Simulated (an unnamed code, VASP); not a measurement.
**One calculation of MgS, two programs**

```
Mg S
1.0
    -0.08324    2.81955    2.81955
     2.81955   -0.08324    2.81955
     2.81955    2.81955   -0.08324
Mg S
1 1
Cartesian
  -0.0150 -0.0150 -0.0150
  1.4039 1.4039 1.4039
```

Change from the starting cell: epitaxial_111 strain +2.5%.

Alike in both runs: task single point; functional PBE; k mesh 8 × 8 × 8; occupations fermi-dirac, width 0.02 eV; no spin polarisation.

|  | VASP | unnamed code |
| --- | --- | --- |
| version | VASP 6.6.1 | unnamed code |
| potentials or method | VASP PAW PBE potentials, release 64 (Mg, S) | plane waves, PAW |
| plane-wave cutoff (eV) | 520 | 420 |
| valence electrons in the cell | 8 | 16 |

|  | VASP | unnamed code | unnamed code less VASP |
| --- | --- | --- | --- |
| gap on the k mesh at the Fermi level (eV) | 3.12 | 3.13 | +0.009 |
| pressure (GPa) | -0.9 | -0.7 | +0.15 |
| traceless stress, the component that is largest in VASP (GPa) | 0.85 | 0.84 | -0.005 |
| rms of the force components (eV/Å) | 0.004 | 0.005 | +0.0006 |

Atom by atom the forces differ by 0.001 eV/Å (rms over components). The functional is the same, so the differences come from potentials, cutoffs and numerics. VASP's potentials hold 8 valence electrons a cell and the unnamed code's 16, so a difference there can come from the potentials and not from the codes.
